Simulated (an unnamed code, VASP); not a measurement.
# MgSnO2 in VASP and in the unnamed code

The input INCAR:

```
PREC = Accurate
ENCUT = 600
EDIFF = 1E-6
ISMEAR = 0
SIGMA = 0.1
LREAL = F
LASPH = T
NELM = 60
ALGO = Normal
ISIF = 3
LWAVE = F
LCHARG = F
GGA = PE
IBRION = 2
NSW = 90
EDIFFG = -0.04
```

KPOINTS

```
regular mesh
0
Gamma
  4 4 4
```

Contents of POSCAR:

```
MgSnO2
1.0
    4.5387474600      0.0000000000      0.0000000000
    0.0000000000      4.5387474600      0.0000000000
    0.0000000000      0.0000000000      6.1295381700
Mg Sn O
2 2 4
Direct
    0.5000000000      0.5000000000      0.0000000000
    0.5000000000      0.5000000000      0.5000000000
    0.0000000000      0.5000000000      0.5000000000
    0.5000000000      0.0000000000      0.0000000000
    0.0000000000      0.0000000000      0.2500000000
    0.0000000000      0.0000000000      0.7500000000
    0.5000000000      0.5000000000      0.2500000000
    0.5000000000      0.5000000000      0.7500000000
```

Input for the unnamed code:

```yaml
crystal:
  lattice:
    - [4.53874746, 0.0, 0.0]
    - [0.0, 4.53874746, 0.0]
    - [0.0, 0.0, 6.12953817]
  atoms:
    - { symbol: Mg, position: [0.5, 0.5, 0.0] }
    - { symbol: Mg, position: [0.5, 0.5, 0.5] }
    - { symbol: Sn, position: [0.0, 0.5, 0.5] }
    - { symbol: Sn, position: [0.5, 0.0, 0.0] }
    - { symbol: O, position: [0.0, 0.0, 0.25] }
    - { symbol: O, position: [0.0, 0.0, 0.75] }
    - { symbol: O, position: [0.5, 0.5, 0.25] }
    - { symbol: O, position: [0.5, 0.5, 0.75] }
basis:
  ecutwfc: 420
kpoints:
  mp_grid: { grid: [4, 4, 4] }
hamiltonian:
  xc: pbe
scf:
  occupations: { method: gaussian, width: 0.1 }
  lower_state_search: "off"
output:
  forces: true
  stress: true
  eigenvalues: true
relax:
  adjacent_minimum: "off"
  f_tol: 0.04
  max_steps: 70
  cell: { stress_tol: 0.4 }
```

Alike in both runs: task relaxation of cell and atoms; functional PBE; k mesh 4 × 4 × 4; occupations gaussian, width 0.1 eV; no spin polarisation.

```csv
,VASP,unnamed code
version,VASP 6.6.1,unnamed code
potentials or method,"VASP PAW PBE potentials, release 64 (Mg, Sn_d, O), cutoff 600 eV","scalar-relativistic, plane waves, PAW"
valence electrons in the cell,56,72
```

```csv
,VASP,unnamed code,unnamed code less VASP
"gap on the k mesh at the Fermi level, each at its own relaxed structure (eV)",none,none,-
relaxed volume (Å³/atom),23.52,23.69,+0.169
relaxed length of the cell vector where the two differ most in proportion (Å),5.157,5.172,+0.0154
```

A gap of «none» marks a metal or a gap that the smearing closes. VASP's potentials hold 56 valence electrons a cell and the unnamed code's 72, so a difference there can come from the potentials and not from the codes.

Noted on VASP's run: the volume moved by over 15 %.

Cost of the runs:

- unnamed code: 49 s of wall time on 1 thread of an Intel Xeon 6975P-C (Granite Rapids), started by `dft run input.yaml --threads 1 --pin off --max-ram 2560MiB --backend cpu --events-out ev --progress --plain --runs-dir out`.

Each time is that of a single run on a host shared with other jobs, which can slow it. The unnamed code's time covers its whole relaxation, of 11 steps. The unnamed code was a development build.
